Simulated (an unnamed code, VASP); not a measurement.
## One calculation of NaYC3N3, two programs

```
CELL_PARAMETERS angstrom
0.00000 6.00143 6.00143
6.00143 0.00000 6.00143
6.00143 6.00143 0.00000
ATOMIC_POSITIONS crystal
Na 0.25000 0.25000 0.25000
Na 0.75000 0.75000 0.75000
Y 0.00000 0.00000 0.00000
Y 0.50000 0.50000 0.50000
C 0.79340 0.20660 0.20660
C 0.20660 0.79340 0.20660
C 0.20660 0.20660 0.79340
C 0.20660 0.79340 0.79340
C 0.79340 0.20660 0.79340
C 0.79340 0.79340 0.20660
N 0.69501 0.30499 0.30499
N 0.30499 0.69501 0.30499
N 0.30499 0.30499 0.69501
N 0.30499 0.69501 0.69501
N 0.69501 0.30499 0.69501
N 0.69501 0.69501 0.30499
```

Alike in both runs: functional PBE; k mesh 4 × 4 × 4; occupations gaussian, width 0.1 eV; no spin polarisation.

The unnamed code relaxed the structure, and its values are those at the end. VASP's run is a single point on that final structure, the one shown.

|  | VASP | unnamed code |
| --- | --- | --- |
| version | VASP 6.6.1 | unnamed code |
| potentials or method | VASP PAW PBE potentials, release 64 (Na_pv, Y_sv, C, N) | scalar-relativistic, plane waves, PAW |
| plane-wave cutoff (eV) | 520 | 420 |
| valence electrons in the cell | 90 | 94 |

```csv
,VASP,unnamed code,unnamed code less VASP
gap on the k mesh at the Fermi level (eV),none,none,-
pressure (GPa),0.2,0.0,-0.22
rms of the force components (eV/Å),0.178,0.004,-0.1745
```

A gap of «none» marks a metal or a gap that the smearing closes. One of these differences is far larger than is usual between the two programs; its cause wasn't traced. VASP's potentials hold 90 valence electrons a cell and the unnamed code's 94, so a difference there can come from the potentials and not from the codes.

Noted on VASP's run: the standard files for N, O and F lose accuracy on very short bonds.

How long it took:

- unnamed code: 65 s of wall time on 1 thread of an Intel Xeon 6975P-C (Granite Rapids), started by `dft run input.yaml --threads 1 --pin off --max-ram 2560MiB --backend cpu --events-out ev --progress --plain --runs-dir out`.

Each time is that of a single run on a host shared with other jobs, which can slow it. The unnamed code's time covers its whole relaxation, of 9 steps. The unnamed code was a development build. These times show the scale of the cost.
